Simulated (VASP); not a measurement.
# H10SO4 in VASP: further runs, part 2 of 2

VASP 6.6.1. Earlier steps stand in the parts before.

## Step 3: Single point, PBE

The input, INCAR:

```
SYSTEM = H10SO4
  PREC = Accurate
  ENCUT = 520
  EDIFF = 1E-6
  ISMEAR = -1
  SIGMA = 0.05
  LREAL = Auto
  LASPH = .True.
  NELM = 100
  ALGO = Normal
  ISIF = 2
  LWAVE = .False.
  LCHARG = .False.
  GGA = PE
  NBANDS = 33
```

The input, KPOINTS:

```
Automatic mesh
0
Gamma
  1 1 1
  0 0 0
```

The input, POSCAR:

```
H10SO4
1.0
    5.4513620000      0.0000000000      0.0000000000
    0.0000000000      5.4513620000      0.0000000000
    0.0000000000      0.0000000000      5.4513620000
O H S
4 10 1
Direct
    0.8145120430      0.3854266145      0.7334497324
    0.1588226942      0.0807688060      0.0298640963
    0.7770168263      0.8524842049      0.2078746559
    0.5439924922      0.8260687879      0.7517570838
    0.9654101122      0.4204637300      0.6346670795
    0.8608490869      0.2855983514      0.8826601499
    0.2723906429      0.2126074181      0.0986542446
    0.2664288301     -0.0129692359     -0.0768982137
    0.7060987694      0.8270777101      0.0482081359
    0.9269059732      0.9418563654      0.1854765837
    0.6432887781      0.9412143241      0.6589545879
    0.6332179004      0.6658152586      0.7469326014
    0.3583691562      0.6839391697      0.4384959208
    0.0312032112      0.6289987713      0.2525057041
    0.2158910012      0.4973619437      0.3570850734
```

Potentials or basis: VASP PAW PBE potentials, release 64 (O, H, S).

On the command line:

```console
> cat potpaw_PBE.64/O/POTCAR potpaw_PBE.64/H/POTCAR potpaw_PBE.64/S/POTCAR > POTCAR
> mpirun -np 1 vasp_gam > vasp.out
```

OUTCAR:

```text
SYSTEM = H10SO4
   PREC = Accurate
   ENCUT = 520
   EDIFF = 1E-6
   ISMEAR = -1
   LREAL = Auto
   LASPH = .True.
   NELM = 100
   ISIF = 2
   GGA = PE

 ion  position               nearest neighbor table
   1  0.815  0.385  0.733-   5 1.00   6 1.01
   2  0.159  0.081  0.030-   8 0.97   7 1.02
   3  0.777  0.852  0.208-  10 0.96   9 0.96
   4  0.544  0.826  0.752-  11 0.97  12 1.00
   5  0.965  0.420  0.635-   1 1.00
   6  0.861  0.286  0.883-   1 1.01
   7  0.272  0.213  0.099-   2 1.02
   8  0.266  0.987  0.923-   2 0.97
   9  0.706  0.827  0.048-   3 0.96
  10  0.927  0.942  0.185-   3 0.96
  11  0.643  0.941  0.659-   4 0.97
  12  0.633  0.666  0.747-   4 1.00
  13  0.358  0.684  0.438-  15 1.35
  14  0.031  0.629  0.253-  15 1.36
  15  0.216  0.497  0.357-  13 1.35  14 1.36

[... 199 lines left out ...]
      6      -9.8275      2.00000
[... 24 lines left out ...]
     31       8.2481      0.00000
     32       8.8429      0.00000
 [bands above 32 left out]

------------------------ aborting loop because EDIFF is reached ----------------------------------------

  FORCE on cell =-STRESS in cart. coord.  units (eV):
  Direction    XX          YY          ZZ          XY          YZ          ZX
  --------------------------------------------------------------------------------------
  -------------------------------------------------------------------------------------
  Total        1.5991681      1.1455309      2.4407103      0.4424488      1.0410537     -0.5236182
  in kB       15.8157444     11.3292799     24.1385817      4.3758109     10.2960023     -5.1785747
  external PRESSURE =      17.0945353 kB  Pullay stress =       0.0000000 kB

 VOLUME and BASIS-vectors are now :
 -----------------------------------------------------------------------------
  energy-cutoff  :      520.00
  volume of cell :      162.00
      direct lattice vectors                 reciprocal lattice vectors
     5.451362000  0.000000000  0.000000000     0.183440395  0.000000000  0.000000000
     0.000000000  5.451362000  0.000000000     0.000000000  0.183440395  0.000000000
     0.000000000  0.000000000  5.451362000     0.000000000  0.000000000  0.183440395

 POSITION                                       TOTAL-FORCE (eV/Angst)
 -----------------------------------------------------------------------------------
      4.44020      2.10110      3.99830        -0.185999     -0.518957      1.084639
      0.86580      0.44030      0.16280         1.044614      1.278415      0.475938
      4.23580      4.64720      1.13320        -0.709358     -0.845618      1.516132
      2.96550      4.50320      4.09810        -0.152756     -0.327139      0.254005
      5.26280      2.29210      3.45980        -0.156569     -0.287251      0.403342
      4.69280      1.55690      4.81170         0.181366      0.880471     -1.434616
      1.48490      1.15900      0.53780        -1.065875     -0.832187     -0.335800
      1.45240      5.38066      5.03216         0.287407     -0.516285     -0.341012
      3.84920      4.50870      0.26280        -0.367400      0.151413     -0.698552
      5.05290      5.13440      1.01110         0.928217      0.803077     -0.545645
      3.50680      5.13090      3.59220         0.099969      0.133554     -0.303193
      3.45190      3.62960      4.07180        -0.057228     -0.013193     -0.220852
      1.95360      3.72840      2.39040        -0.238302      0.082823     -0.117597
      0.17010      3.42890      1.37650        -0.101740      0.233633      0.099177
      1.17690      2.71130      1.94660         0.493653     -0.222756      0.164034
 -----------------------------------------------------------------------------------
    total drift:                                0.005060      0.000014      0.000491

  FREE ENERGIE OF THE ION-ELECTRON SYSTEM (eV)
  ---------------------------------------------------
  free  energy   TOTEN  =       -69.1760422443 eV

  energy  without entropy=      -69.1760422442  energy(sigma->0) =      -69.17604224
```

OSZICAR:

```text
N       E                     dE             d eps       ncg     rms          rms(c)
DAV:   1     0.318974072529E+03    0.31897E+03   -0.20947E+04    66   0.108E+03
DAV:   2    -0.415798695552E+02   -0.36055E+03   -0.34602E+03    91   0.273E+02
DAV:   3    -0.751373403130E+02   -0.33557E+02   -0.33339E+02    75   0.887E+01
DAV:   4    -0.756199160605E+02   -0.48258E+00   -0.48211E+00    84   0.118E+01
DAV:   5    -0.756254185397E+02   -0.55025E-02   -0.55017E-02    76   0.127E+00    0.181E+01
DAV:   6    -0.693674185655E+02    0.62580E+01   -0.18717E+01    84   0.240E+01    0.777E+00
DAV:   7    -0.692595574366E+02    0.10786E+00   -0.13509E+00    92   0.554E+00    0.539E+00
DAV:   8    -0.691812624892E+02    0.78295E-01   -0.28413E-01    76   0.317E+00    0.113E+00
DAV:   9    -0.691744349492E+02    0.68275E-02   -0.45219E-02    84   0.121E+00    0.339E-01
DAV:  10    -0.691761514191E+02   -0.17165E-02   -0.63843E-03    68   0.414E-01    0.147E-01
DAV:  11    -0.691761209977E+02    0.30421E-04   -0.70351E-04    84   0.157E-01    0.674E-02
DAV:  12    -0.691760821659E+02    0.38832E-04   -0.66541E-05    76   0.505E-02    0.259E-02
DAV:  13    -0.691760442568E+02    0.37909E-04   -0.37148E-05    68   0.376E-02    0.676E-03
DAV:  14    -0.691760421981E+02    0.20586E-05   -0.28785E-06    84   0.944E-03    0.396E-03
DAV:  15    -0.691760422443E+02   -0.46155E-07   -0.60893E-07    68   0.511E-03
   1 F= -.69176042E+02 E0= -.69176042E+02  d E =-.704266E-10
```

Run time: 10 s. Hardware: 1 thread of AMD EPYC 9R45 (Zen 5), shared host; peak memory 0.2 GiB.

Results:

| Item | Value |
| --- | --- |
| Free energy | -69.1760 eV |
| Pressure | 1.7 GPa |
| Largest force | 1.875 eV/Å |
| Band gap on the k mesh | 4.50 eV |

Forces in eV/Å, atoms in the order of the input:
```
O   -0.186 -0.519  1.085
O    1.045  1.278  0.476
O   -0.709 -0.846  1.516
O   -0.153 -0.327  0.254
H   -0.157 -0.287  0.403
H    0.181  0.880 -1.435
H   -1.066 -0.832 -0.336
H    0.287 -0.516 -0.341
H   -0.367  0.151 -0.699
H    0.928  0.803 -0.546
H    0.100  0.134 -0.303
H   -0.057 -0.013 -0.221
H   -0.238  0.083 -0.118
H   -0.102  0.234  0.099
S    0.494 -0.223  0.164
```

Caveat: the k points lie up to 1.15 Å⁻¹ apart.

## Step 4: Single point, PBE

The input, INCAR:

```
ALGO = Normal ; EDIFF = 1E-7
ENCUT = 520 ; GGA = PE
ISIF = 2 ; ISMEAR = -1
LASPH = T ; LCHARG = F
LREAL = Auto ; LWAVE = F
NBANDS = 33 ; NELM = 60
PREC = Accurate ; SIGMA = 0.05
```

The input, KPOINTS:

```
k-points
0
Gamma
  1 1 1
```

The input, POSCAR:

```
H10SO4
1.0
    5.4513620000      0.0000000000      0.0000000000
    0.0000000000      5.4513620000      0.0000000000
    0.0000000000      0.0000000000      5.4513620000
O H S
4 10 1
Direct
    0.7817495885      0.3688802908      0.7246262494
    0.1787076331      0.0595997844      0.0266172014
    0.7854917725      0.7888487317      0.2231185528
    0.5240341771      0.8474212500      0.7014760715
    0.9513585779      0.3343017763      0.6623482352
    0.7846662907      0.2629984947      0.8685535835
    0.2253198375      0.2357759400      0.0954073496
    0.3028050605      0.0204536041     -0.1068907183
    0.6728226817      0.7130695045      0.1031668783
    0.9041226761      0.8776889152      0.1147419672
    0.6149105490      0.8997201066      0.5484317497
    0.6019596571      0.6844161147      0.7394849214
    0.3017961383      0.6825450227      0.4838056985
    0.0068056387      0.5886418844      0.3021263310
    0.2211557405      0.4824665836      0.3674127677
```

Potentials or basis: VASP PAW PBE potentials, release 64 (O, H, S).

On the command line:

```console
> cat potpaw_PBE.64/O/POTCAR potpaw_PBE.64/H/POTCAR potpaw_PBE.64/S/POTCAR > POTCAR
> mpirun -np 1 vasp_gam > vasp.out
```

OUTCAR:

```text
EDIFF = 1E-7
   ENCUT = 520
   GGA = PE
   ISIF = 2
   ISMEAR = -1
   LASPH = T
   LREAL = Auto
   NELM = 60
   PREC = Accurate

 ion  position               nearest neighbor table
   1  0.782  0.369  0.725-   6 0.97   5 1.00
   2  0.179  0.060  0.027-   8 1.02   7 1.06
   3  0.785  0.789  0.223-   9 0.99  10 1.00
   4  0.524  0.847  0.701-  12 1.01  11 1.01
   5  0.951  0.334  0.662-   1 1.00
   6  0.785  0.263  0.869-   1 0.97
   7  0.225  0.236  0.095-   2 1.06
   8  0.303  0.020  0.893-   2 1.02
   9  0.673  0.713  0.103-   3 0.99
  10  0.904  0.878  0.115-   3 1.00
  11  0.615  0.900  0.548-   4 1.01
  12  0.602  0.684  0.739-   4 1.01
  13  0.302  0.683  0.484-  15 1.34
  14  0.007  0.589  0.302-  15 1.35
  15  0.221  0.482  0.367-  13 1.34  14 1.35

  LATTYP: Found a simple cubic cell.
 ALAT       =     5.4513620000

  Lattice vectors:

 A1 = (   5.4513620000,   0.0000000000,   0.0000000000)
 A2 = (   0.0000000000,   5.4513620000,   0.0000000000)
 A3 = (   0.0000000000,   0.0000000000,   5.4513620000)

Analysis of symmetry for initial positions (statically):
=====================================================================
 Subroutine PRICEL returns:
 Original cell was already a primitive cell.

 Routine SETGRP: Setting up the symmetry group for a
 simple cubic supercell.

 Subroutine GETGRP returns: Found  1 space group operations
 (whereof  1 operations were pure point group operations)
 out of a pool of 48 trial point group operations.

The static configuration has the point symmetry C_1 .

[... 136 lines left out ...]
  Fermi-wavevector in a.u.,A,eV,Ry     =   1.027046  1.940835 14.351739  1.054823
  Thomas-Fermi vector in A             =   2.160970
   LORBIT       =      0    0 simple, 1 ext, 2 COOP (PROOUT), +10 PAW based schemes
   GGA     = PE    functional components
[... 5 lines left out ...]
 non-spin polarized calculation
  energy-cutoff  :      520.00
  volume of cell :      162.00
 maximum number of plane-waves:      2193
 NGX is ok and might be reduce to    42
   NGX = 21   NGY = 21   NGZ = 21

 number of electron      40.0000011 magnetization

 Free energy of the ion-electron system (eV)
  ---------------------------------------------------
  ext. energy  EPLUGINS =         0.00000000
  ---------------------------------------------------
  free energy    TOTEN  =       -68.90106100 eV

  energy without entropy =      -68.90106100  energy(sigma->0) =      -68.90106100

 E-fermi :  -1.2077     XC(G=0):  -6.9852

 val. band max:       -2.4467166709   @ k =   0.0000   0.0000   0.0000
 cond. band min:       1.5922565965   @ k =   0.0000   0.0000   0.0000
 fundamental gap:      4.0389732674
 Fermi energy:        -1.2076632883

 k-point     1 :       0.0000    0.0000    0.0000
  band No.  band energies     occupation
      1     -21.9230      2.00000
      2     -21.5613      2.00000
      3     -21.3487      2.00000
      4     -20.5946      2.00000
      5     -14.4610      2.00000
      6      -9.5825      2.00000
[... 24 lines left out ...]
     31       7.8001      0.00000
     32       8.4287      0.00000
 [bands above 32 left out]

------------------------ aborting loop because EDIFF is reached ----------------------------------------

  FORCE on cell =-STRESS in cart. coord.  units (eV):
  Direction    XX          YY          ZZ          XY          YZ          ZX
  --------------------------------------------------------------------------------------
  -------------------------------------------------------------------------------------
  Total       -0.1421841     -1.0227974     -0.1897332     -0.1733780     -0.0176882      1.8751230
  in kB       -1.4061984    -10.1154483     -1.8764575     -1.7147050     -0.1749363     18.5449331
  external PRESSURE =      -4.4660348 kB  Pullay stress =       0.0000000 kB

 VOLUME and BASIS-vectors are now :
 -----------------------------------------------------------------------------
  energy-cutoff  :      520.00
  volume of cell :      162.00
      direct lattice vectors                 reciprocal lattice vectors
     5.451362000  0.000000000  0.000000000     0.183440395  0.000000000  0.000000000
     0.000000000  5.451362000  0.000000000     0.000000000  0.183440395  0.000000000
     0.000000000  0.000000000  5.451362000     0.000000000  0.000000000  0.183440395

 POSITION                                       TOTAL-FORCE (eV/Angst)
 -----------------------------------------------------------------------------------
      4.26160      2.01090      3.95020         0.801914     -0.338431      0.230222
      0.97420      0.32490      0.14510         1.032587      1.822923     -0.201477
      4.28200      4.30030      1.21630        -0.360346      0.139446     -1.116801
      2.85670      4.61960      3.82400         0.981057     -0.344227     -0.783597
      5.18620      1.82240      3.61070        -0.640117      0.659528     -0.205598
      4.27750      1.43370      4.73480        -0.291693     -0.043673      0.063427
      1.22830      1.28530      0.52010        -0.400997     -2.312961     -0.929793
      1.65070      0.11150      4.86866        -0.751452      0.129737      0.957572
      3.66780      3.88720      0.56240         0.176352      0.311777      0.666598
      4.92870      4.78460      0.62550         0.077070      0.053146      0.519925
      3.35210      4.90470      2.98970        -0.594710     -0.305962      1.009465
      3.28150      3.73100      4.03120        -0.315674      0.617202     -0.484051
      1.64520      3.72080      2.63740         0.279716      0.362642      0.185259
      0.03710      3.20890      1.64700        -0.362292      0.183200     -0.079646
      1.20560      2.63010      2.00290         0.368585     -0.934347      0.168497
 -----------------------------------------------------------------------------------
    total drift:                                0.007244     -0.001310     -0.006499

  FREE ENERGIE OF THE ION-ELECTRON SYSTEM (eV)
  ---------------------------------------------------
  free  energy   TOTEN  =       -68.9010609983 eV

  energy  without entropy=      -68.9010609982  energy(sigma->0) =      -68.90106100
```

stdout:

```text
POSCAR found type information on POSCAR O H S
 POSCAR found :  3 types and      15 ions
 scaLAPACK will be used
 LDA part: xc-table for (Slater+PW92), standard interpolation
 POSCAR, INCAR and KPOINTS ok, starting setup
 FFT: planning ... GRIDC
 FFT: planning ... GRID_SOFT
 FFT: planning ... GRID
 WAVECAR not read
 entering main loop
```

It took 10 s on 1 thread of AMD EPYC 9R45 (Zen 5), shared host; peak memory 0.2 GiB.

What came out:

- Free energy: -68.9011 eV
- Pressure: -0.4 GPa
- Largest force: 2.525 eV/Å
- Band gap on the k mesh: 4.04 eV

Forces on the atoms (eV/Å):
```
O    0.802 -0.338  0.230
O    1.033  1.823 -0.201
O   -0.360  0.139 -1.117
O    0.981 -0.344 -0.784
H   -0.640  0.660 -0.206
H   -0.292 -0.044  0.063
H   -0.401 -2.313 -0.930
H   -0.751  0.130  0.958
H    0.176  0.312  0.667
H    0.077  0.053  0.520
H   -0.595 -0.306  1.009
H   -0.316  0.617 -0.484
H    0.280  0.363  0.185
H   -0.362  0.183 -0.080
S    0.369 -0.934  0.168
```

Stress tensor (GPa, compression positive):
```
-0.14 -0.17  1.85
-0.17 -1.01 -0.02
 1.85 -0.02 -0.19
```

Levels at points of the mesh, in eV from the valence-band top:
| k point | band 17 | band 18 | band 19 | band 20 | band 21 | band 22 | band 23 | band 24 |
| --- | --- | --- | --- | --- | --- | --- | --- | --- |
| (0.00, 0.00, 0.00) | -1.09 | -0.96 | -0.87 | 0.00 | 4.04 | 6.25 | 7.25 | 7.85 |

Caveat: the k points lie up to 1.15 Å⁻¹ apart.
